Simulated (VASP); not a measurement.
Write the native input for VASP 6.6.1 that does the following.

```yaml
Task: relaxation of the atoms
Functional: LDA
Potentials_or_basis: VASP PAW LDA potentials, release 64 (Al, Ag)
Cutoff: 450 eV
k_mesh: 5 × 5 × 5
Occupations: methfessel-paxton, width 0.1 eV
Spin: no spin polarisation
Dipole_correction: no
Atoms_held_fixed_from_0: "[2]"
Further_INCAR_settings: ALGO = Normal; EDIFF = 1e-07; IBRION = 2; EDIFFG = -0.01; NSW = 50
```

The structure of Al3Ag lies in POSCAR:

```
Al3Ag
1.0
    4.0815130000      0.0000000000      0.0000000000
    0.0000000000      4.0815130000      0.0000000000
    0.0000000000      0.0000000000      4.0815130000
Al Ag
3 1
Selective dynamics
Direct
    0.0000000000      0.5000000000      0.5000000000  T T T
    0.5245010000      0.0000000000      0.5000000000  T T T
    0.5000000000      0.5000000000      0.0000000000  F F F
    0.0000000000      0.0000000000      0.0000000000  T T T
```

The input as run:

INCAR

```
PREC     = Accurate       # precision mode
ENCUT    = 450            # plane-wave cutoff, eV
EDIFF    = 1E-7           # SCF threshold, eV
ISMEAR   = 1              # smearing method
SIGMA    = 0.1            # smearing width, eV
LREAL    = False          # projectors in reciprocal space
LASPH    = True           # aspherical terms in the spheres
NELM     = 120            # most SCF steps
ALGO     = Normal         # electronic algorithm
ISIF     = 2              # what is computed and relaxed
LWAVE    = False          # write WAVECAR
LCHARG   = False          # write CHGCAR
IBRION   = 2              # ionic algorithm
NSW      = 50             # ionic steps
EDIFFG   = -0.01          # ionic threshold
GGA_COMPAT= False        
NELMIN   = 4
```

KPOINTS

```
regular mesh
0
Gamma
  5 5 5
```

Potentials or basis: VASP PAW LDA potentials, release 64 (Al, Ag).

Run with:

```bash
$ cat potpaw_LDA.64/Al/POTCAR potpaw_LDA.64/Ag/POTCAR > POTCAR
$ mpirun -np 1 vasp_std > vasp.out
```

It gave:

```
Energy gained by relaxing : 3.9 meV/atom
Ionic steps               : 9
Pressure after relaxing   : -6.0 GPa
Band gap on the k mesh    : zero (bands 10 and 11 overlap by 3.22 eV)
```

Run time: 100 s on 1 thread of Intel(R) Xeon(R) Processor (Emerald Rapids), with other jobs on the host, peak memory 0.15 GiB.
